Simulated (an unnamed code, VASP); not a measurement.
**Cd in VASP and in the unnamed code**

```
Cd
1.0
     2.88186    0.00000    0.00000
    -1.44093    2.49577    0.00000
     0.00000    0.00000    5.63837
Cd
2
Cartesian
  0.0000 1.6638 1.4096
  1.4409 0.8319 4.2288
```

Alike in both runs: task single point; functional LDA; k mesh 18 × 18 × 8; occupations fermi-dirac, width 0.1 eV; no spin polarisation.

|  | VASP | unnamed code |
| --- | --- | --- |
| version | VASP 6.6.1 | unnamed code |
| potentials or method | VASP PAW LDA potentials, release 64 (Cd_sv_GW) | plane waves (420 eV) with PAW, scalar-relativistic |
| plane-wave cutoff (eV) | 630 | 420 |
| valence electrons in the cell | 40 | 40 |

The unnamed code gave:

```
pressure (GPa)                                                : 0.0
traceless stress, the component that is largest in VASP (GPa) : -1.07
```

Problem. What did VASP give for the same quantities?

Solution. Pressure (GPa): 0.0; traceless stress, the component that is largest in VASP (GPa): -1.22.

The unnamed code warns that its potentials were made for another functional, while VASP's fit it. LDA's correlation is that of Perdew and Zunger in VASP and of Perdew and Wang (1992) in the unnamed code.

Time and hardware:

|  | VASP | unnamed code |
| --- | --- | --- |
| wall time | not given | 5.3 s |
| run on | 1 core | 2 threads |
| processor | Intel Xeon 6975P-C (Granite Rapids) | Intel Xeon Platinum 8375C (Ice Lake) |
| launch command | `mpirun -np 1 vasp_std > vasp.out` | `dft run input.yaml --threads 2 --pin off --max-ram 5120MiB --backend cpu --events-out ev --progress --plain --runs-dir out` |

Each run was timed once on a shared host, so it is rough. A time includes anything else that the run computed. The unnamed code was a development build.
